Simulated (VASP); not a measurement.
# AlN in VASP: single point with PBE+D3(BJ)

Aim: the single point of AlN with PBE+D3(BJ).

Program: VASP 6.6.1. These are calculated values, not measurements. Logs are shortened: lines on timing, memory, paths and dates and some standing lists are left out, and cuts for length are marked.

## 1. The cell of the first run

The cell holds a slab with vacuum, 2 atoms: a = 3.258 Å, b = 3.258 Å, c = 28.000 Å, α = 90.00°, β = 90.00°, γ = 120.00°.

## 2. Single point, PBE+D3(BJ)

Contents of INCAR:

```
PREC     = Accurate       # precision mode
ENCUT    = 520            # plane-wave cutoff, eV
EDIFF    = 1E-6           # SCF threshold, eV
ISMEAR   = 0              # smearing method
SIGMA    = 0.1            # smearing width, eV
LREAL    = F              # projectors in reciprocal space
LASPH    = T              # aspherical terms in the spheres
NELM     = 120            # most SCF steps
ALGO     = Normal         # electronic algorithm
ISIF     = 2              # what is computed and relaxed
LWAVE    = F              # write WAVECAR
LCHARG   = F              # write CHGCAR
LDIPOL   = T            
IDIPOL   = 3            
DIPOL    = 0.5 0.5 0.500
GGA      = PE             # functional
IVDW     = 12             # dispersion correction
NBANDS   = 11             # bands
GGA_COMPAT= F            
NELMDL   = -8
```

Contents of KPOINTS:

```
Automatic mesh
0
Gamma
  9 9 1
```

Contents of POSCAR:

```
AlN
1.0
    3.2583480477      0.0000000000      0.0000000000
   -1.6291740239      2.8218121837      0.0000000000
    0.0000000000      0.0000000000     28.0000000000
Al N
1 1
Direct
    0.3333333333      0.6666666667      0.5068571429
    0.6666666667      0.3333333333      0.4931428571
```

Potentials or basis: VASP PAW PBE potentials, release 64 (Al, N).

On the command line:

```sh
$ cat potpaw_PBE.64/Al/POTCAR potpaw_PBE.64/N/POTCAR > POTCAR
$ mpirun -np 1 vasp_std > vasp.out
```

OUTCAR:

```text
PREC = Accurate
   ENCUT = 520
   EDIFF = 1E-6
   ISMEAR = 0
   LREAL = F
   LASPH = T
   NELM = 120
   ISIF = 2
   GGA = PE
   IVDW = 12
   NELMDL = -8
 IVDW          = 12

 ion  position               nearest neighbor table
   1  0.333  0.667  0.507-   2 1.92   2 1.92   2 1.92
   2  0.667  0.333  0.493-   1 1.92   1 1.92   1 1.92

  LATTYP: Found a hexagonal cell.
 ALAT       =     3.2583480477
 C/A-ratio  =     8.5933115769

  Lattice vectors:

 A1 = (   3.2583480477,   0.0000000000,   0.0000000000)
 A2 = (  -1.6291740239,   2.8218121837,   0.0000000000)
 A3 = (   0.0000000000,   0.0000000000,  28.0000000000)

Analysis of symmetry for initial positions (statically):
=====================================================================
 Subroutine PRICEL returns:
 Original cell was already a primitive cell.

 Routine SETGRP: Setting up the symmetry group for a
 hexagonal supercell.

 Subroutine GETGRP returns: Found  6 space group operations
 (whereof  6 operations were pure point group operations)
 out of a pool of 24 trial point group operations.

The static configuration has the point symmetry C_3v.

Analysis of symmetry for dynamics (positions and initial velocities):
=====================================================================
 Subroutine PRICEL returns:
 Original cell was already a primitive cell.

 Routine SETGRP: Setting up the symmetry group for a
 hexagonal supercell.

 Subroutine GETGRP returns: Found  6 space group operations
 (whereof  6 operations were pure point group operations)
 out of a pool of 24 trial point group operations.

The dynamic configuration has the point symmetry C_3v.

 Subroutine INISYM returns: Found  6 space group operations
 (whereof  6 operations are pure point group operations),
 and found     1 'primitive' translations

----------------------------------------------------------------------------------------

                                     Primitive cell

  volume of cell :     257.4445

  direct lattice vectors                    reciprocal lattice vectors
     3.258348048  0.000000000  0.000000000     0.306903985  0.177191098  0.000000000
    -1.629174024  2.821812184  0.000000000     0.000000000  0.354382197  0.000000000
     0.000000000  0.000000000 28.000000000     0.000000000  0.000000000  0.035714286

  length of vectors
     3.258348048  3.258348048 28.000000000     0.354382197  0.354382197  0.035714286

  position of ions in fractional coordinates (direct lattice)
     0.333333333  0.666666667  0.506857143
     0.666666667  0.333333333  0.493142857

  ion indices of the primitive-cell ions
   primitive index   ion index
                 1           1
                 2           2

----------------------------------------------------------------------------------------

 KPOINTS: Automatic mesh

Automatic generation of k-mesh.
 Grid dimensions read from file:
 generate k-points for:    9    9    1

 Generating k-lattice:

  Cartesian coordinates                     Fractional coordinates (reciprocal lattice)
     0.034100443  0.019687900  0.000000000     0.111111111  0.000000000  0.000000000
     0.000000000  0.039375800  0.000000000     0.000000000  0.111111111  0.000000000
     0.000000000  0.000000000  0.035714286     0.000000000  0.000000000  1.000000000

  Length of vectors
     0.039375800  0.039375800  0.035714286

  Shift w.r.t. Gamma in fractional coordinates (k-lattice)
     0.000000000  0.000000000  0.000000000

 Subroutine IBZKPT returns following result:
 ===========================================

 Found     12 irreducible k-points:

 Following reciprocal coordinates:
            Coordinates               Weight
  0.000000  0.000000  0.000000      1.000000
  0.111111  0.000000  0.000000      6.000000
  0.222222 -0.000000  0.000000      6.000000
  0.333333  0.000000  0.000000      6.000000
  0.444444 -0.000000  0.000000      6.000000
  0.111111  0.111111  0.000000      6.000000
  0.222222  0.111111  0.000000     12.000000
  0.333333  0.111111  0.000000     12.000000
  0.444444  0.111111  0.000000      6.000000
  0.222222  0.222222  0.000000      6.000000
  0.333333  0.222222  0.000000     12.000000
  0.333333  0.333333  0.000000      2.000000
   k-points           NKPTS =     12   k-points in BZ     NKDIM =     12   number of bands    NBANDS=     11
   number of dos      NEDOS =    301   number of ions     NIONS =      2
   total plane-waves  NPLWV = 120960
   dimension x,y,z NGX =    24 NGY =   24 NGZ =  210
   dimension x,y,z NGXF=    48 NGYF=   48 NGZF=  420
   ions per type =               1   1
   NGX,Y,Z   is equivalent  to a cutoff of  12.25, 12.25, 12.47 a.u.
   NGXF,Y,Z  is equivalent  to a cutoff of  24.49, 24.49, 24.94 a.u.
 SYSTEM =  unknown system
   PREC   = accura    normal or accurate (medium, high low for compatibility)
   ISTART =      0    job   : 0-new  1-cont  2-samecut
   ICHARG =      2    charge: 1-file 2-atom 10-const
   ISPIN  =      1    spin polarized calculation?
   LNONCOLLINEAR =      F non collinear calculations
   LSORBIT =      F    spin-orbit coupling
   LASPH  =      T    aspherical Exc in radial PAW
   ENCUT  =  520.0 eV  38.22 Ry    6.18 a.u.   6.06  6.06 52.06*2*pi/ulx,y,z
   NELM   =    120;   NELMIN=  2; NELMDL= -8     # of ELM steps
   EDIFF  = 0.1E-05   stopping-criterion for ELM
   LREAL  =      F    real-space projection
   EDIFFG = 0.1E-04   stopping-criterion for IOM
   NSW    =      0    number of steps for IOM
   IBRION =     -1    ionic relax: 0-MD 1-quasi-New 2-CG
   NFREE  =      0    steps in history (QN), initial steepest desc. (CG)
   ISIF   =      2    stress and relaxation
   ISYM   =      2    0-nonsym 1-usesym 2-fastsym
   POTIM  = 0.5000    time-step for ionic-motion
   TEBEG  =    0.0;   TEEND  =   0.0 temperature during run
   PSTRESS=    0.0 pullay stress
   NELECT =       8.0000    total number of electrons
   NUPDOWN=      -1.0000    fix difference up-down
   EMIN   =  10.00;   EMAX   =-10.00  energy-range for DOS
   EFERMI =   0.00;   METHOD = LEGACY
   ISMEAR =     0;   SIGMA  =   0.10  broadening in eV -4-tet -1-fermi 0-gaus
   EFERMI_NEDOS =   21; number of points for ismear=-14 and -15
   IALGO  =     38    algorithm
   IMIX   =      4    mixing-type and parameters
     AMIX     =   0.40;   BMIX     =  1.00
     AMIX_MAG =   1.60;   BMIX_MAG =  1.00
  volume/ion in A,a.u.               =     128.72       868.66
  Fermi-wavevector in a.u.,A,eV,Ry     =   0.514688  0.972618  3.604227  0.264903
  Thomas-Fermi vector in A             =   1.529768
   LORBIT       =      0    0 simple, 1 ext, 2 COOP (PROOUT), +10 PAW based schemes
   GGA     = PE    functional components
   LHFCALC =     F    Hartree Fock is set to
   AEXX    =    0.0000 exact exchange contribution
   IVDW    =    12    specifies the selected vdW correction
   LEPSILON=     F    determine dielectric tensor
   LRPA    =     F    only Hartree local field effects (RPA)
 non-spin polarized calculation
 Gauss-broadening in eV      SIGMA  =   0.10
  energy-cutoff  :      520.00
  volume of cell :      257.44
 maximum number of plane-waves:      7000
   NGX = 13   NGY = 13   NGZ =105

 number of electron       8.0000001 magnetization

 dipolmoment           0.000000      0.000000     -0.114568 electrons x Angstroem

 Free energy of the ion-electron system (eV)
  ---------------------------------------------------
  ext. energy  EPLUGINS =         0.00000000
  ---------------------------------------------------
  free energy    TOTEN  =       -13.23476081 eV

  energy without entropy =      -13.23476081  energy(sigma->0) =      -13.23476081

 E-fermi :  -4.1259     XC(G=0):  -1.5095

 val. band max:       -4.5549951191   @ k =   0.3333   0.3333   0.0000
 cond. band min:      -2.5884723474   @ k =   0.0000   0.0000   0.0000
 fundamental gap:      1.9665227717
 Fermi energy:        -4.1259417733

 k-point     1 :       0.0000    0.0000    0.0000
  band No.  band energies     occupation
      1     -17.7518      2.00000
      2      -6.8277      2.00000
      3      -5.0516      2.00000
      4      -5.0516      2.00000
      5      -2.5885      0.00000
      6      -0.2690      0.00000
      7       0.2256      0.00000
      8       0.9884      0.00000
      9       1.6976      0.00000
     10       2.1716      0.00000
     11       2.3964      0.00000

 k-point     2 :       0.1111    0.0000    0.0000
  band No.  band energies     occupation
      1     -17.6413      2.00000
      2      -6.7146      2.00000
      3      -5.6554      2.00000
      4      -5.1512      2.00000
      5      -2.2415      0.00000
      6       0.0130      0.00000
      7       0.4884      0.00000
      8       1.2516      0.00000
      9       1.8759      0.00000
     10       2.4494      0.00000
     11       2.6013      0.00000

 k-point     3 :       0.2222   -0.0000    0.0000
  band No.  band energies     occupation
      1     -17.3403      2.00000
      2      -7.1107      2.00000
      3      -6.0460      2.00000
      4      -5.3876      2.00000
      5      -1.6461      0.00000
      6       0.7474      0.00000
      7       1.2189      0.00000
      8       1.9082      0.00000
      9       2.3211      0.00000
     10       3.1301      0.00000
     11       3.1924      0.00000
[... 99 lines left out ...]
 k-point    11 :       0.3333    0.2222    0.0000
  band No.  band energies     occupation
      1     -16.5395      2.00000
      2      -8.5149      2.00000
      3      -7.0334      2.00000
      4      -4.7092      2.00000
      5      -0.4920      0.00000
      6       1.8015      0.00000
      7       3.6229      0.00000
      8       4.1673      0.00000
      9       4.5664      0.00000
     10       4.9787      0.00000
     11       5.4009      0.00000

 k-point    12 :       0.3333    0.3333    0.0000
  band No.  band energies     occupation
      1     -16.4602      2.00000
      2      -8.2058      2.00000
      3      -7.7031      2.00000
      4      -4.5550      2.00000
      5      -0.2746      0.00000
      6       1.7499      0.00000
      7       3.9871      0.00000
      8       4.2461      0.00000
      9       5.6434      0.00000
     10       5.9054      0.00000
     11       6.0118      0.00000

------------------------ aborting loop because EDIFF is reached ----------------------------------------

 vacuum level on the upper side and lower side of the slab       (xc-potential included)        -1.118         1.095

 Edisp (eV)   -0.16823

 E8    (eV) :    -0.0694

  FORCE on cell =-STRESS in cart. coord.  units (eV):
  Direction    XX          YY          ZZ          XY          YZ          ZX
  --------------------------------------------------------------------------------------
  -------------------------------------------------------------------------------------
  Total      -4.32064    -4.32064    -0.91986     0.00000     0.00000     0.00000
  in kB     -26.88901   -26.88901    -5.72465     0.00000     0.00000     0.00000
  external pressure =      -19.83 kB  Pullay stress =        0.00 kB

 VOLUME and BASIS-vectors are now :
 -----------------------------------------------------------------------------
  energy-cutoff  :      520.00
  volume of cell :      257.44
      direct lattice vectors                 reciprocal lattice vectors
     3.258348048  0.000000000  0.000000000     0.306903985  0.177191098  0.000000000
    -1.629174024  2.821812184  0.000000000     0.000000000  0.354382197  0.000000000
     0.000000000  0.000000000 28.000000000     0.000000000  0.000000000  0.035714286

 POSITION                                       TOTAL-FORCE (eV/Angst)
 -----------------------------------------------------------------------------------
     -0.00000      1.88121     14.19200        -0.000000      0.000000     -2.378252
      1.62917      0.94060     13.80800         0.000000      0.000000      2.378252
 -----------------------------------------------------------------------------------
    total drift:                               -0.000000     -0.000000      0.000011

  FREE ENERGIE OF THE ION-ELECTRON SYSTEM (eV)
  ---------------------------------------------------
  free  energy   TOTEN  =       -13.4029875724 eV

  energy  without entropy=      -13.4029875724  energy(sigma->0) =      -13.40298757

 vacuum level on the upper side and lower side of the slab        -0.181         2.089
```

Run time: 1.9 min. Hardware: 1 thread of Intel Xeon 8259CL, shared host; peak memory 0.35 GiB.

What came out:

| Quantity | Value |
| --- | --- |
| Free energy | -13.4030 eV |
| Largest force | 2.378 eV/Å |
| Band gap on the k mesh | 1.97 eV (least direct gap 2.46 eV) |
| Dispersion energy per atom | -0.084 eV |

Forces in eV/Å, atoms in the order of the input:
```
Al   0.000  0.000 -2.378
N    0.000  0.000  2.378
```
